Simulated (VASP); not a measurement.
# MnS (Fm-3m) in VASP: notebook

The runs below take MnS through single point, elastic constants, relaxation of cell and atoms, with PBE+U, r2SCAN+rVV10+U, LDA, LDA+U.

All numbers are computed with VASP 6.6.1; they aren't measurements. Logs are shortened: lines on timing, memory, paths and dates and some standing lists are left out, and cuts for length are marked.

## 1. The cell of the first run

It takes space group Fm-3m (No. 225, cubic). Conventional cell: a = 5.209 Å, b = 5.209 Å, c = 5.209 Å, α = 90.00°, β = 90.00°, γ = 90.00°. Within 3.4 Å of Mn (site symmetry m-3m) lie 6 S at 2.60 Å. Within 3.4 Å of S (site symmetry m-3m) lie 6 Mn at 2.60 Å.

## 2. Single point, PBE+U, collinear spin, ferromagnetic start

File INCAR:

```
PREC     = Accurate       # precision mode
ENCUT    = 680            # plane-wave cutoff, eV
EDIFF    = 1E-6           # SCF threshold, eV
ISMEAR   = -1             # smearing method
SIGMA    = 0.05           # smearing width, eV
LREAL    = False          # projectors in reciprocal space
LASPH    = True           # aspherical terms in the spheres
NELM     = 200            # most SCF steps
ALGO     = Normal         # electronic algorithm
ISIF     = 2              # what is computed and relaxed
LWAVE    = False          # write WAVECAR
LCHARG   = False          # write CHGCAR
ISPIN    = 2              # spin polarisation
MAGMOM   = 4 0            # initial moments
LORBIT   = 11             # projections on sites
LMAXMIX  = 4              # l up to which the mixer works
LDAU     = True           # DFT+U
LDAUTYPE = 2            
LDAUL    = 2 -1           # shell
LDAUU    = 6.2 0          # U, eV
LDAUJ    = 0 0          
LDAUPRINT= 1            
GGA      = PE             # functional
NBANDS   = 22             # bands
GGA_COMPAT= False
```

File KPOINTS:

```
Automatic mesh
0
Gamma
  9 9 9
```

File POSCAR:

```
MnS
1.0
    0.0000000000      2.6045000000      2.6045000000
    2.6045000000      0.0000000000      2.6045000000
    2.6045000000      2.6045000000      0.0000000000
Mn S
1 1
Direct
    0.0000000000      0.0000000000      0.0000000000
    0.5000000000      0.5000000000      0.5000000000
```

Potentials or basis: VASP PAW PBE potentials, release 64 (Mn_sv, S).

The run is started by

```sh
cat potpaw_PBE.64/Mn_sv/POTCAR potpaw_PBE.64/S/POTCAR > POTCAR
mpirun -np 1 vasp_std > vasp.out
```

OUTCAR:

```text
PREC = Accurate
   ENCUT = 680
   EDIFF = 1E-6
   ISMEAR = -1
   LREAL = False
   LASPH = True
   NELM = 200
   ISIF = 2
   ISPIN = 2
   LORBIT = 11
   GGA = PE

 ion  position               nearest neighbor table
   1  0.000  0.000  0.000-   2 2.60   2 2.60   2 2.60   2 2.60   2 2.60   2 2.60
   2  0.500  0.500  0.500-   1 2.60   1 2.60   1 2.60   1 2.60   1 2.60   1 2.60

  LATTYP: Found a face centered cubic cell.
 ALAT       =     5.2090000000

  Lattice vectors:

 A1 = (   0.0000000000,   2.6045000000,   2.6045000000)
 A2 = (   2.6045000000,   0.0000000000,   2.6045000000)
 A3 = (   2.6045000000,   2.6045000000,   0.0000000000)

Analysis of symmetry for initial positions (statically):
=====================================================================
 Subroutine PRICEL returns:
 Original cell was already a primitive cell.

 Routine SETGRP: Setting up the symmetry group for a
 face centered cubic supercell.

 Subroutine GETGRP returns: Found 48 space group operations
 (whereof 48 operations were pure point group operations)
 out of a pool of 48 trial point group operations.

The static configuration has the point symmetry O_h .

Analysis of symmetry for dynamics (positions and initial velocities):
=====================================================================
 Subroutine PRICEL returns:
 Original cell was already a primitive cell.

 Routine SETGRP: Setting up the symmetry group for a
 face centered cubic supercell.

 Subroutine GETGRP returns: Found 48 space group operations
 (whereof 48 operations were pure point group operations)
 out of a pool of 48 trial point group operations.

The dynamic configuration has the point symmetry O_h .

Analysis of structural, dynamic, and magnetic symmetry:
=====================================================================
 Subroutine PRICEL returns:
 Original cell was already a primitive cell.

 Routine SETGRP: Setting up the symmetry group for a
 face centered cubic supercell.

 Subroutine GETGRP returns: Found 48 space group operations
 (whereof 48 operations were pure point group operations)
 out of a pool of 48 trial point group operations.

The overall configuration has the point symmetry O_h .

 Subroutine INISYM returns: Found 48 space group operations
 (whereof 48 operations are pure point group operations),
 and found     1 'primitive' translations

----------------------------------------------------------------------------------------

                                     Primitive cell

  volume of cell :      35.3348

  direct lattice vectors                    reciprocal lattice vectors
     0.000000000  2.604500000  2.604500000    -0.191975427  0.191975427  0.191975427
     2.604500000  0.000000000  2.604500000     0.191975427 -0.191975427  0.191975427
     2.604500000  2.604500000  0.000000000     0.191975427  0.191975427 -0.191975427

  length of vectors
     3.683319223  3.683319223  3.683319223     0.332511194  0.332511194  0.332511194

  position of ions in fractional coordinates (direct lattice)
     0.000000000  0.000000000  0.000000000
     0.500000000  0.500000000  0.500000000

  ion indices of the primitive-cell ions
   primitive index   ion index
                 1           1
                 2           2

----------------------------------------------------------------------------------------

 KPOINTS: Automatic mesh

Automatic generation of k-mesh.
 Grid dimensions read from file:
 generate k-points for:    9    9    9

 Generating k-lattice:

[... 61 lines left out ...]
   EDIFF  = 0.1E-05   stopping-criterion for ELM
   LREAL  =      F    real-space projection
   EDIFFG = 0.1E-04   stopping-criterion for IOM
   NSW    =      0    number of steps for IOM
   IBRION =     -1    ionic relax: 0-MD 1-quasi-New 2-CG
   NFREE  =      0    steps in history (QN), initial steepest desc. (CG)
   ISIF   =      2    stress and relaxation
   ISYM   =      2    0-nonsym 1-usesym 2-fastsym
   POTIM  = 0.5000    time-step for ionic-motion
   TEBEG  =    0.0;   TEEND  =   0.0 temperature during run
   PSTRESS=    0.0 pullay stress
   NELECT =      21.0000    total number of electrons
   NUPDOWN=      -1.0000    fix difference up-down
   EMIN   =  10.00;   EMAX   =-10.00  energy-range for DOS
   EFERMI =   0.00;   METHOD = LEGACY
   ISMEAR =    -1;   SIGMA  =   0.05  broadening in eV -4-tet -1-fermi 0-gaus
   EFERMI_NEDOS =   21; number of points for ismear=-14 and -15
   IALGO  =     38    algorithm
   IMIX   =      4    mixing-type and parameters
     AMIX     =   0.40;   BMIX     =  1.00
     AMIX_MAG =   1.60;   BMIX_MAG =  1.00
  volume/ion in A,a.u.               =      17.67       119.23
  Fermi-wavevector in a.u.,A,eV,Ry     =   1.376407  2.601032 25.776190  1.894496
  Thomas-Fermi vector in A             =   2.501655
   LORBIT       =     11    0 simple, 1 ext, 2 COOP (PROOUT), +10 PAW based schemes
 LDA+U is selected, type is set to LDAUTYPE =  2
   angular momentum for each species LDAUL =     2   -1
   U (eV)           for each species LDAUU =   6.2  0.0
   J (eV)           for each species LDAUJ =   0.0  0.0
   GGA     = PE    functional components
   LHFCALC =     F    Hartree Fock is set to
   AEXX    =    0.0000 exact exchange contribution
   IVDW    =     0    specifies the selected vdW correction
   LEPSILON=     F    determine dielectric tensor
   LRPA    =     F    only Hartree local field effects (RPA)
 spin polarized calculation
  energy-cutoff  :      680.00
  volume of cell :       35.33
 maximum number of plane-waves:      1434
   NGX = 15   NGY = 15   NGZ = 15

atom =   1  type =  1  l = 2

 onsite density matrix

spin component  1

  0.9232 -0.0000  0.0000 -0.0000 -0.0000
 -0.0000  0.9232 -0.0000  0.0000 -0.0000
  0.0000 -0.0000  0.9416 -0.0000 -0.0000
 -0.0000  0.0000 -0.0000  0.9232 -0.0000
 -0.0000 -0.0000 -0.0000 -0.0000  0.9416

spin component  2

  0.0090 -0.0000 -0.0000 -0.0000 -0.0000
 -0.0000  0.0090  0.0000 -0.0000 -0.0000
 -0.0000  0.0000  0.0462 -0.0000 -0.0000
 -0.0000 -0.0000 -0.0000  0.0090  0.0000
 -0.0000 -0.0000 -0.0000  0.0000  0.0462

 occupancies and eigenvectors

  o =  0.0090  v =  0.0000  0.0000  0.0000  0.0000  0.0000 -0.0114  0.0033 -0.0000 -0.9999 -0.0000      0.0000  0.0000  0.0000  0.0000  0.0000  0.0000  0.0000  0.0000  0.0000  0.0000
  o =  0.0090  v =  0.0000  0.0000  0.0000  0.0000  0.0000 -0.0103 -0.9999 -0.0000 -0.0032 -0.0000      0.0000  0.0000  0.0000  0.0000  0.0000  0.0000  0.0000  0.0000  0.0000  0.0000
  o =  0.0090  v =  0.0000  0.0000  0.0000  0.0000  0.0000  0.9999 -0.0102  0.0000 -0.0114  0.0000      0.0000  0.0000  0.0000  0.0000  0.0000  0.0000  0.0000  0.0000  0.0000  0.0000
  o =  0.0462  v =  0.0000  0.0000  0.0000  0.0000  0.0000 -0.0000 -0.0000  1.0000 -0.0000 -0.0017      0.0000  0.0000  0.0000  0.0000  0.0000  0.0000  0.0000  0.0000  0.0000  0.0000
  o =  0.0462  v =  0.0000  0.0000  0.0000  0.0000  0.0000  0.0000  0.0000 -0.0017  0.0000 -1.0000      0.0000  0.0000  0.0000  0.0000  0.0000  0.0000  0.0000  0.0000  0.0000  0.0000
  o =  0.9232  v =  1.0000  0.0000  0.0000  0.0000  0.0000  0.0000  0.0000  0.0000  0.0000  0.0000      0.0000  0.0000  0.0000  0.0000  0.0000  0.0000  0.0000  0.0000  0.0000  0.0000
  o =  0.9232  v =  0.0000  0.1490  0.0000 -0.9888 -0.0000  0.0000  0.0000  0.0000  0.0000  0.0000      0.0000  0.0000  0.0000  0.0000  0.0000  0.0000  0.0000  0.0000  0.0000  0.0000
  o =  0.9232  v =  0.0000 -0.9888  0.0000 -0.1490 -0.0000  0.0000  0.0000  0.0000  0.0000  0.0000      0.0000  0.0000  0.0000  0.0000  0.0000  0.0000  0.0000  0.0000  0.0000  0.0000
  o =  0.9416  v =  0.0000  0.0000 -0.6571  0.0000 -0.7538  0.0000  0.0000  0.0000  0.0000  0.0000      0.0000  0.0000  0.0000  0.0000  0.0000  0.0000  0.0000  0.0000  0.0000  0.0000
  o =  0.9416  v =  0.0000 -0.0000 -0.7538 -0.0000  0.6571  0.0000  0.0000  0.0000  0.0000  0.0000      0.0000  0.0000  0.0000  0.0000  0.0000  0.0000  0.0000  0.0000  0.0000  0.0000

 number of electron      20.9999996 magnetization       4.9999770

 Free energy of the ion-electron system (eV)
  ---------------------------------------------------
  ext. energy  EPLUGINS =         0.00000000
  ---------------------------------------------------
  free energy    TOTEN  =       -12.24377853 eV

  energy without entropy =      -12.24377828  energy(sigma->0) =      -12.24377841

 E-fermi :   7.8956     XC(G=0): -10.6129

 val. band max:        7.2615344655   @ k =  -0.3333   0.1111   0.0000
 cond. band min:       8.4296816984   @ k =   0.4444   0.4444   0.0000
 fundamental gap:      1.1681472329
 Fermi energy:         7.8955829538

 spin component 1

 k-point     1 :       0.0000    0.0000    0.0000
  band No.  band energies     occupation
      1     -74.4034      1.00000
      2     -43.1530      1.00000
      3     -43.1530      1.00000
      4     -43.1530      1.00000
      5      -6.6275      1.00000
      6       1.8608      1.00000
[... 1193 lines left out ...]
     21      23.1475      0.00000
     22      27.0157      0.00000

 [... further k-points ...]

------------------------ aborting loop because EDIFF is reached ----------------------------------------

  FORCE on cell =-STRESS in cart. coord.  units (eV):
  Direction    XX          YY          ZZ          XY          YZ          ZX
  --------------------------------------------------------------------------------------
  -------------------------------------------------------------------------------------
  Total        1.1330191      1.1330191      1.1330191     -0.0000000     -0.0000000      0.0000000
  in kB       51.3741619     51.3741619     51.3741619     -0.0000000     -0.0000000      0.0000000
  external PRESSURE =      51.3741619 kB  Pullay stress =       0.0000000 kB

 VOLUME and BASIS-vectors are now :
 -----------------------------------------------------------------------------
  energy-cutoff  :      680.00
  volume of cell :       35.33
      direct lattice vectors                 reciprocal lattice vectors
     0.000000000  2.604500000  2.604500000    -0.191975427  0.191975427  0.191975427
     2.604500000  0.000000000  2.604500000     0.191975427 -0.191975427  0.191975427
     2.604500000  2.604500000  0.000000000     0.191975427  0.191975427 -0.191975427

 POSITION                                       TOTAL-FORCE (eV/Angst)
 -----------------------------------------------------------------------------------
      0.00000      0.00000      0.00000        -0.000000     -0.000000     -0.000000
      2.60450      2.60450      2.60450         0.000000      0.000000      0.000000
 -----------------------------------------------------------------------------------
    total drift:                                0.000000     -0.000000     -0.000000

  FREE ENERGIE OF THE ION-ELECTRON SYSTEM (eV)
  ---------------------------------------------------
  free  energy   TOTEN  =       -12.2437785277 eV

  energy  without entropy=      -12.2437782831  energy(sigma->0) =      -12.24377841

 total charge

# of ion       s       p       d       tot
------------------------------------------
    1        2.126   6.010   4.748  12.884
    2        1.320   2.478   0.000   3.798
--------------------------------------------------
tot          3.445   8.488   4.748  16.681

 magnetization (x)

# of ion       s       p       d       tot
------------------------------------------
    1        0.032   0.020   4.513   4.565
    2        0.019   0.049   0.000   0.068
--------------------------------------------------
tot          0.051   0.069   4.513   4.633
```

Run time: 56 s. Hardware: 1 thread of Intel Xeon Platinum 8488C (Sapphire Rapids), shared host; peak memory 0.23 GiB.

What came out:

```
Free energy                                           : -12.2438 eV
Pressure                                              : 5.1 GPa
Band gap on the k mesh                                : 1.17 eV (least direct gap 3.30 eV)
Net moment                                            : 5.00 μB per cell
Site moments                                          : Mn +4.57; S +0.07 μB
Valence electrons inside the program's atomic spheres : Mn 12.88; S 3.80
```

Levels at points of the mesh, in eV from the valence-band top:
Spin up:
```
           k point  band 11  band 12  band 13  band 14  band 15  band 16
(0.00, 0.00, 0.00)    -1.16    -1.16    -1.16     2.30     8.69     8.69
```
Spin down:
| k point | band 6 | band 7 | band 8 | band 9 | band 10 | band 11 |
| --- | --- | --- | --- | --- | --- | --- |
| (0.00, 0.00, 0.00) | -1.01 | -1.01 | -1.01 | 2.90 | 2.90 | 2.90 |

Eigenvalues of the final occupation matrices:
```csv
site,spin,trace,eigenvalues
site 1 d,1,4.65,0.92 0.92 0.92 0.94 0.94
site 1 d,2,0.12,0.01 0.01 0.01 0.05 0.05
```

Caveat: the cell stands under pressure; an odd mesh through Γ misses points on the zone boundary, where band edges can lie; a cell with one magnetic atom can't hold antiferromagnetic order, which such compounds often take. The state reached can hang on the start; a lower one may exist.

## 3. Single point, r2SCAN+rVV10+U, collinear spin, ferromagnetic start

POSCAR is that of step 2.

File INCAR.step1:

```
ALGO = Normal
EDIFF = 1E-4
ENCUT = 520
GGA = PE
ISMEAR = -5
ISPIN = 2
LASPH = True
LCHARG = False
LDAU = True
LDAUJ = 0 0
LDAUL = 2 -1
LDAUTYPE = 2
LDAUU = 1 0
LMAXMIX = 4
LREAL = False
LWAVE = True
MAGMOM = 1 2
NBANDS = 20
NELM = 150
PREC = Accurate
SIGMA = 0.1
```

File INCAR.step2:

```
ALGO = Normal
BPARAM = 11.95
CPARAM = 0.0093
EDIFF = 1E-7
ENCUT = 520
ISIF = 2
ISMEAR = -5
ISPIN = 2
ISTART = 1
IVDW_NL = 2
LASPH = True
LCHARG = False
LDAU = True
LDAUJ = 0 0
LDAUL = 2 -1
LDAUPRINT = 1
LDAUTYPE = 2
LDAUU = 1 0
LMAXMIX = 4
LMIXTAU = True
LORBIT = 11
LREAL = False
LUSE_VDW = True
LWAVE = False
MAGMOM = 1 2
METAGGA = R2SCAN
NBANDS = 20
NELM = 150
PREC = Accurate
SIGMA = 0.1
```

File KPOINTS:

```
k-points
0
Gamma
  9 9 9
```

Potentials or basis: VASP PAW PBE potentials, release 64 (Mn_pv, S).

The run is started by

```sh
cat potpaw_PBE.64/Mn_pv/POTCAR potpaw_PBE.64/S/POTCAR > POTCAR
cp INCAR.step1 INCAR
mpirun -np 1 vasp_std > vasp.out
cp INCAR.step2 INCAR
mpirun -np 1 vasp_std > vasp.out
```

Run time: 2.1 min. Hardware: 1 thread of Intel Xeon 6975P-C (Granite Rapids), shared host; peak memory 0.29 GiB.

It converged, with:

```yaml
Free_energy: -24.1478 eV
Pressure: 0.7 GPa
Band_gap_on_the_k_mesh: 0.31 eV (least direct gap 2.34 eV)
Net_moment: 5.00 μB per cell
Site_moments: Mn +4.55; S +0.12 μB
Valence_electrons_inside_the_program's_atomic_spheres: Mn 11.27; S 3.79
```

Levels at points of the mesh, in eV from the valence-band top:
Spin up:
| k point | band 10 | band 11 | band 12 | band 13 | band 14 | band 15 |
| --- | --- | --- | --- | --- | --- | --- |
| (0.00, 0.00, 0.00) | -1.82 | -1.82 | -1.82 | 2.27 | 8.92 | 8.92 |
Spin down:
| k point | band 5 | band 6 | band 7 | band 8 | band 9 | band 10 |
| --- | --- | --- | --- | --- | --- | --- |
| (0.00, 0.00, 0.00) | -1.51 | -1.51 | -1.51 | 1.67 | 1.67 | 1.67 |

Eigenvalues of the final occupation matrices:
| site | spin | trace | eigenvalues |
| --- | --- | --- | --- |
| site 1 d | 1 | 4.69 | 0.93 0.93 0.93 0.95 0.95 |
| site 1 d | 2 | 0.22 | 0.02 0.02 0.02 0.09 0.09 |

Caveat: the PAW data sets were made with another functional, which shifts forces and pressure a little; an odd mesh through Γ misses points on the zone boundary, where band edges can lie; a cell with one magnetic atom can't hold antiferromagnetic order, which such compounds often take.

(Continued in part 2 of 2.)
